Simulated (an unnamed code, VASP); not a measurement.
Two plane-wave programs on TiSi

```xyz
2
Lattice="3.5290 -0.0256 -0.1702 -0.1049 1.7729 2.0812 -0.0805 -1.8998 2.1922" Properties=species:S:1:pos:R:3 pbc="T T T"
Ti   -0.0767   -0.0802    0.1477
Si    1.7297   -0.0089    2.3377
```

Change from the starting cell: all atoms moved at random, sigma 0.15 Å a component, cell strained at random, sigma 0.06.

Alike in both runs: task single point; functional r2SCAN; k mesh 10 × 12 × 12; occupations gaussian, width 0.15 eV; no spin polarisation.

```csv
,VASP,unnamed code
version,VASP 6.6.1,unnamed code
potentials or method,"VASP PAW PBE potentials, release 64 (Ti_sv, Si)","scalar-relativistic, plane waves, PAW"
plane-wave cutoff (eV),550,500
valence electrons in the cell,16,16
```

The unnamed code gave:

| Item | Value |
| --- | --- |
| gap on the k mesh at the Fermi level (eV) | none |
| pressure (GPa) | 14.2 |
| traceless stress, the component that is largest in VASP (GPa) | 7.10 |
| rms of the force components (eV/Å) | 1.524 |

**Question.** What did VASP give for the same quantities?

**Answer.** gap on the k mesh at the Fermi level (eV): none; pressure (GPa): 14.6; traceless stress, the component that is largest in VASP (GPa): 7.05; rms of the force components (eV/Å): 1.535.

VASP's potentials were made for PBE, not for r2SCAN. Atom by atom the forces differ by 0.011 eV/Å (rms over components). A gap of «none» marks a metal or a gap that the smearing closes.

Cost of the runs:

- unnamed code: 41 s of wall time on 1 thread of an Intel Xeon Platinum 8375C (Ice Lake), started by `dft run input.yaml --threads 1 --pin off --max-ram 2560MiB --backend cpu --events-out ev --progress --plain --runs-dir out`.

Each time is that of a single run on a shared host, so it is rough. A run may also have computed things that aren't shown. The unnamed code was a development build. These times show the scale of the cost.
